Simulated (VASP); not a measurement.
Wanted: the native input for a VASP 6.6.1 run.

```
Task                   : single point
Functional             : PBE
Potentials or basis    : VASP PAW PBE potentials, release 64 (S, Sr_sv, Te)
Cutoff                 : 500 eV
k mesh                 : 4 × 4 × 4
Occupations            : gaussian, width 0.01 eV
Spin                   : no spin polarisation
Dipole correction      : no
Further INCAR settings : ALGO = Normal; EDIFF = 1e-06; NBANDS = 24
```

The structure of Sr2TeS lies in POSCAR:

```
Sr2TeS
1.0
    4.5333613764      0.0000000000      0.0000000000
    0.0000000000      4.5333613764      0.0000000000
    0.0000000000      0.0000000000      6.4137235356
S Sr Te
1 2 1
Direct
    0.0000000000      0.0000000000      0.0000000000
    0.0000000000      0.0000000000      0.5000000000
    0.5000000000      0.5000000000      0.0000000000
    0.5000000000      0.5000000000      0.5000000000
```

The input as run:

INCAR

```
PREC = Accurate
ENCUT = 500
EDIFF = 1E-6
ISMEAR = 0
SIGMA = 0.01
LREAL = F
LASPH = T
NELM = 120
ALGO = Normal
ISIF = 2
LWAVE = F
LCHARG = F
GGA = PE
NBANDS = 24
GGA_COMPAT = F
```

KPOINTS

```
regular mesh
0
Gamma
  4 4 4
```

Potentials or basis: VASP PAW PBE potentials, release 64 (S, Sr_sv, Te).

Launch:

```console
$ cat potpaw_PBE.64/S/POTCAR potpaw_PBE.64/Sr_sv/POTCAR potpaw_PBE.64/Te/POTCAR > POTCAR
$ mpirun -np 1 vasp_std > vasp.out
```

Results of the run:

```
Pressure               : 0.4 GPa
Band gap on the k mesh : 1.94 eV
```

Caveat: spin-orbit coupling is left out, which moves the levels of the heavy elements.

Run time: 33 s on 1 thread of Intel Xeon 8481C, on a shared host, peak memory 0.26 GiB.
